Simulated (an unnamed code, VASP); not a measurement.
# SrCl2: VASP beside the unnamed code

POSCAR

```
SrCl2
1.0
    4.1871132350      0.0000000000      0.0000000000
   -2.0935566175      3.6261464300      0.0000000000
    0.0000000000      0.0000000000     31.1533909600
Sr Cl
1 2
Direct
    0.3333333333      0.6666666667      0.2888931100
    0.6666666667      0.3333333333      0.3419823658
    0.6666666667      0.3333333333      0.2358038541
```

Contents of INCAR.step1:

```
ALGO = Normal ; DIPOL = 0.5 0.5 0.289
EDIFF = 1E-4 ; ENCUT = 520
GGA = PE ; IDIPOL = 3
ISMEAR = 0 ; LASPH = T
LCHARG = F ; LDIPOL = T
LREAL = F ; LWAVE = T
NBANDS = 19 ; NELM = 80
PREC = Accurate ; SIGMA = 0.01
```

The input INCAR.step2:

```
ALGO = Normal ; DIPOL = 0.5 0.5 0.289
EDIFF = 1E-6 ; ENCUT = 520
IDIPOL = 3 ; ISIF = 2
ISMEAR = 0 ; ISTART = 1
LASPH = T ; LCHARG = T
LDIPOL = T ; LELF = T
LMIXTAU = T ; LREAL = F
LVACPOTAV = T ; LVHAR = T
LWAVE = F ; METAGGA = R2SCAN
NBANDS = 19 ; NELM = 80
PREC = Accurate ; SIGMA = 0.01
```

The input KPOINTS:

```
k-points
0
Gamma
  12 12 1
```

Input for the unnamed code:

```yaml
crystal:
  lattice:
    - [4.187113235, 0.0, 0.0]
    - [-2.0935566175, 3.62614643, 0.0]
    - [0.0, 0.0, 31.15339096]
  atoms:
    - { symbol: Sr, position: [0.3333333333, 0.6666666667, 0.28889311] }
    - { symbol: Cl, position: [0.6666666667, 0.3333333333, 0.3419823658] }
    - { symbol: Cl, position: [0.6666666667, 0.3333333333, 0.2358038541] }
  periodic: [true, true, false]
kpoints:
  mp_grid: { grid: [12, 12, 1] }
  band_path:
    path:
      - [0.0, 0.0, 0.0]
      - [0.5, 0.0, 0.0]
      - [0.3333333333, 0.3333333333, 0.0]
      - [-0.125, 0.25, 0.0]
      - [0.0, 0.5, 0.0]
    npoints: 1
hamiltonian:
  xc: r2scan
scf:
  occupations: { method: fixed }
  n_extra_bands: 4
output:
  forces: true
  stress: true
  eigenvalues: true
```

Alike in both runs: task single point; functional r2SCAN; k mesh 12 × 12 × 1; no spin polarisation.

|  | VASP | unnamed code |
| --- | --- | --- |
| version | VASP 6.6.1 | unnamed code |
| potentials or method | VASP PAW PBE potentials, release 64 (Sr_sv, Cl) | plane waves, PAW |
| plane-wave cutoff (eV) | 520 | 500 |
| occupations | gaussian, width 0.01 eV | fixed |
| valence electrons in the cell | 24 | 24 |

```csv
,VASP,unnamed code,unnamed code less VASP
gap on the k mesh at the Fermi level (eV),5.45,5.45,+0.005
rms of the force components (eV/Å),0.009,0.000,-0.0087
```

VASP's potentials were made for PBE, not for r2SCAN. Atom by atom the forces differ by 0.009 eV/Å (rms over components).

Time and hardware:

- unnamed code: 32 s of wall time on 2 threads of an Arm Neoverse V1, started by `dft run input.yaml --threads 2 --pin off --max-ram 2764MiB --backend cpu --events-out ev --progress --plain --runs-dir out`.

Each run was timed once on a shared host, so it is rough. A time includes anything else that the run computed. The unnamed code was a development build. These times show the scale of the cost.
